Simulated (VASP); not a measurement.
# ZrNb2N4 (P-3m1) in VASP: single point with PBE

Aim: the single point of ZrNb2N4 with PBE.

Everything below comes from runs of VASP 6.6.1. Logs are shortened: lines on timing, memory, paths and dates and some standing lists are left out, and cuts for length are marked.

## Step 1: The cell of the first run

Symmetry: P-3m1, No. 164, trigonal system. Conventional cell: a = 3.090 Å, b = 3.090 Å, c = 11.374 Å, α = 90.00°, β = 90.00°, γ = 120.00°. Zr (site symmetry -3m) has 6 N at 2.27 Å and 2 Nb at 3.00 Å and 6 Zr at 3.09 Å within 3.1 Å. Nb (site symmetry 3m) has 6 N at 2.03 to 2.39 Å within 2.7 Å. Within 3.1 Å of N (site symmetry 3m) lie 3 Zr at 2.27 Å and 3 Nb at 2.39 Å and 7 N at 2.55 to 3.09 Å. Within 2.7 Å of N (site symmetry 3m) lie 3 Nb at 2.03 Å and 1 N at 2.55 Å.

The cell was generated, and may not be a known phase.

## Step 2: Single point, PBE

INCAR

```
SYSTEM = ZrNb2N4
ALGO = Normal
EDIFF = 1E-6
ENCUT = 600
GGA = PE
GGA_COMPAT = .FALSE.
ISIF = 2
ISMEAR = 0
LASPH = .TRUE.
LCHARG = .FALSE.
LREAL = .FALSE.
LWAVE = .FALSE.
NBANDS = 38
NELM = 120
PREC = Accurate
SIGMA = 0.15
```

KPOINTS

```
k-points
0
G
  5 5 1
  0 0 0
```

POSCAR

```
ZrNb2N4
1.0
    3.0904565149      0.0000000000      0.0000000000
   -1.5452282575      2.6764138512      0.0000000000
    0.0000000000      0.0000000000     11.3740050486
Zr Nb N
1 2 4
Direct
    0.0000000000      0.0000000000      0.5000000000
    0.0000000000      0.0000000000      0.2362731721
    0.0000000000      0.0000000000      0.7637268279
    0.3333333333      0.6666666667      0.3761838915
    0.6666666667      0.3333333333      0.6238161085
    0.6666666667      0.3333333333      0.8483698513
    0.3333333333      0.6666666667      0.1516301487
```

Potentials or basis: VASP PAW PBE potentials, release 64 (Zr_sv, Nb_sv, N).

Command:

```bash
cat potpaw_PBE.64/Zr_sv/POTCAR potpaw_PBE.64/Nb_sv/POTCAR potpaw_PBE.64/N/POTCAR > POTCAR
mpirun -np 1 vasp_std > vasp.out
```

OUTCAR:

```text
SYSTEM = ZrNb2N4
   EDIFF = 1E-6
   ENCUT = 600
   GGA = PE
   ISIF = 2
   ISMEAR = 0
   LASPH = .TRUE.
   LREAL = .FALSE.
   NELM = 120
   PREC = Accurate

 ion  position               nearest neighbor table
   1  0.000  0.000  0.500-   4 2.27   5 2.27   5 2.27   4 2.27   5 2.27   4 2.27   2 3.00   3 3.00

   2  0.000  0.000  0.236-   7 2.03   7 2.03   7 2.03   4 2.39   4 2.39   4 2.39   1 3.00
   3  0.000  0.000  0.764-   6 2.03   6 2.03   6 2.03   5 2.39   5 2.39   5 2.39   1 3.00
   4  0.333  0.667  0.376-   1 2.27   1 2.27   1 2.27   2 2.39   2 2.39   2 2.39
   5  0.667  0.333  0.624-   1 2.27   1 2.27   1 2.27   3 2.39   3 2.39   3 2.39
   6  0.667  0.333  0.848-   3 2.03   3 2.03   3 2.03
   7  0.333  0.667  0.152-   2 2.03   2 2.03   2 2.03

  LATTYP: Found a hexagonal cell.
 ALAT       =     3.0904565149
 C/A-ratio  =     3.6803640478

  Lattice vectors:

 A1 = (   3.0904565149,   0.0000000000,   0.0000000000)
 A2 = (  -1.5452282575,   2.6764138512,   0.0000000000)
 A3 = (   0.0000000000,   0.0000000000,  11.3740050486)

Analysis of symmetry for initial positions (statically):
=====================================================================
 Subroutine PRICEL returns:
 Original cell was already a primitive cell.

 Routine SETGRP: Setting up the symmetry group for a
 hexagonal supercell.

 Subroutine GETGRP returns: Found 12 space group operations
 (whereof 12 operations were pure point group operations)
 out of a pool of 24 trial point group operations.

The static configuration has the point symmetry D_3d.

Analysis of symmetry for dynamics (positions and initial velocities):
=====================================================================
 Subroutine PRICEL returns:
 Original cell was already a primitive cell.

 Routine SETGRP: Setting up the symmetry group for a
 hexagonal supercell.

 Subroutine GETGRP returns: Found 12 space group operations
 (whereof 12 operations were pure point group operations)
 out of a pool of 24 trial point group operations.

The dynamic configuration has the point symmetry D_3d.

 Subroutine INISYM returns: Found 12 space group operations
 (whereof 12 operations are pure point group operations),
 and found     1 'primitive' translations

----------------------------------------------------------------------------------------

                                     Primitive cell

  volume of cell :      94.0783

  direct lattice vectors                    reciprocal lattice vectors
[... 83 lines left out ...]
   ISIF   =      2    stress and relaxation
   ISYM   =      2    0-nonsym 1-usesym 2-fastsym
   POTIM  = 0.5000    time-step for ionic-motion
   TEBEG  =    0.0;   TEEND  =   0.0 temperature during run
   PSTRESS=    0.0 pullay stress
   NELECT =      58.0000    total number of electrons
   NUPDOWN=      -1.0000    fix difference up-down
   EMIN   =  10.00;   EMAX   =-10.00  energy-range for DOS
   EFERMI =   0.00;   METHOD = LEGACY
   ISMEAR =     0;   SIGMA  =   0.15  broadening in eV -4-tet -1-fermi 0-gaus
   EFERMI_NEDOS =   21; number of points for ismear=-14 and -15
   IALGO  =     38    algorithm
   IMIX   =      4    mixing-type and parameters
     AMIX     =   0.40;   BMIX     =  1.00
     AMIX_MAG =   1.60;   BMIX_MAG =  1.00
  volume/ion in A,a.u.               =      13.44        90.70
  Fermi-wavevector in a.u.,A,eV,Ry     =   1.393331  2.633014 26.413970  1.941372
  Thomas-Fermi vector in A             =   2.516988
   LORBIT       =      0    0 simple, 1 ext, 2 COOP (PROOUT), +10 PAW based schemes
   GGA     = PE    functional components
   LHFCALC =     F    Hartree Fock is set to
   AEXX    =    0.0000 exact exchange contribution
   IVDW    =     0    specifies the selected vdW correction
   LEPSILON=     F    determine dielectric tensor
   LRPA    =     F    only Hartree local field effects (RPA)
 non-spin polarized calculation
 Gauss-broadening in eV      SIGMA  =   0.15
  energy-cutoff  :      600.00
  volume of cell :       94.08
 maximum number of plane-waves:      3165
 NGX is ok and might be reduce to    28

 number of electron      58.0000002 magnetization

 Free energy of the ion-electron system (eV)
  ---------------------------------------------------
  ext. energy  EPLUGINS =         0.00000000
  ---------------------------------------------------
  free energy    TOTEN  =       -67.72223657 eV

  energy without entropy =      -67.66145337  energy(sigma->0) =      -67.69184497

 E-fermi :   8.1035     XC(G=0): -11.1487

 val. band max:        8.0656196314   @ k =   0.2000   0.2000   0.0000
 cond. band min:       8.1242649347   @ k =   0.2000  -0.0000   0.0000
 fundamental gap:      0.0586453033
 Fermi energy:         8.1035119715

 k-point     1 :       0.0000    0.0000    0.0000
  band No.  band energies     occupation
      1     -47.7690      2.00000
      2     -47.7690      2.00000
      3     -41.1787      2.00000
      4     -23.9807      2.00000
      5     -23.9642      2.00000
      6     -23.4764      2.00000
[... 194 lines left out ...]
     37      11.9621      0.00000
     38      12.3773      0.00000

------------------------ aborting loop because EDIFF is reached ----------------------------------------

  FORCE on cell =-STRESS in cart. coord.  units (eV):
  Direction    XX          YY          ZZ          XY          YZ          ZX
  --------------------------------------------------------------------------------------
  -------------------------------------------------------------------------------------
  Total       -0.1872174     -0.1872174      0.0661559      0.0000000      0.0000000      0.0000000
  in kB       -3.1883613     -3.1883613      1.1266515      0.0000000      0.0000000      0.0000000
  external PRESSURE =      -1.7500237 kB  Pullay stress =       0.0000000 kB

 VOLUME and BASIS-vectors are now :
 -----------------------------------------------------------------------------
  energy-cutoff  :      600.00
  volume of cell :       94.08
      direct lattice vectors                 reciprocal lattice vectors
     3.090456515  0.000000000  0.000000000     0.323576790  0.186817147  0.000000000
    -1.545228258  2.676413851  0.000000000     0.000000000  0.373634294  0.000000000
     0.000000000  0.000000000 11.374005049     0.000000000  0.000000000  0.087919778

 POSITION                                       TOTAL-FORCE (eV/Angst)
 -----------------------------------------------------------------------------------
      0.00000      0.00000      5.68700        -0.000000      0.000000      0.000000
      0.00000      0.00000      2.68737         0.000000     -0.000000      0.001128
      0.00000      0.00000      8.68663        -0.000000      0.000000     -0.001128
     -0.00000      1.78428      4.27872         0.000000      0.000000     -0.025819
      1.54523      0.89214      7.09529        -0.000000     -0.000000      0.025819
      1.54523      0.89214      9.64936        -0.000000      0.000000     -0.003811
     -0.00000      1.78428      1.72464         0.000000      0.000000      0.003811
 -----------------------------------------------------------------------------------
    total drift:                               -0.000000      0.000000      0.000000

  FREE ENERGIE OF THE ION-ELECTRON SYSTEM (eV)
  ---------------------------------------------------
  free  energy   TOTEN  =       -67.7222365667 eV

  energy  without entropy=      -67.6614533687  energy(sigma->0) =      -67.69184497
```

stdout:

```text
POSCAR found type information on POSCAR ZrNbN
 POSCAR found :  3 types and       7 ions
 scaLAPACK will be used
 LDA part: xc-table for (Slater+PW92), standard interpolation
 POSCAR, INCAR and KPOINTS ok, starting setup
 FFT: planning ... GRIDC
 FFT: planning ... GRID_SOFT
 FFT: planning ... GRID
 WAVECAR not read
 entering main loop
```

It took 61 s on 1 thread of Intel Xeon (Emerald Rapids), shared host; peak memory 0.26 GiB.

What came out:

```yaml
Free_energy: -67.7222 eV
Pressure: -0.2 GPa
Largest_force: 0.026 eV/Å
Band_gap_on_the_k_mesh: zero (bands 29 and 30 overlap by 0.74 eV)
```

Forces in eV/Å, atoms in the order of the input:
```
Zr   0.000  0.000  0.000
Nb   0.000  0.000  0.001
Nb   0.000  0.000 -0.001
N    0.000  0.000 -0.026
N    0.000  0.000  0.026
N    0.000  0.000 -0.004
N    0.000  0.000  0.004
```

Caveat: the k points lie up to 0.55 Å⁻¹ apart, too coarse for converged energies and pressures of a metal.

The gap in the log of VASP goes by the Fermi energy; the results here count the filled bands.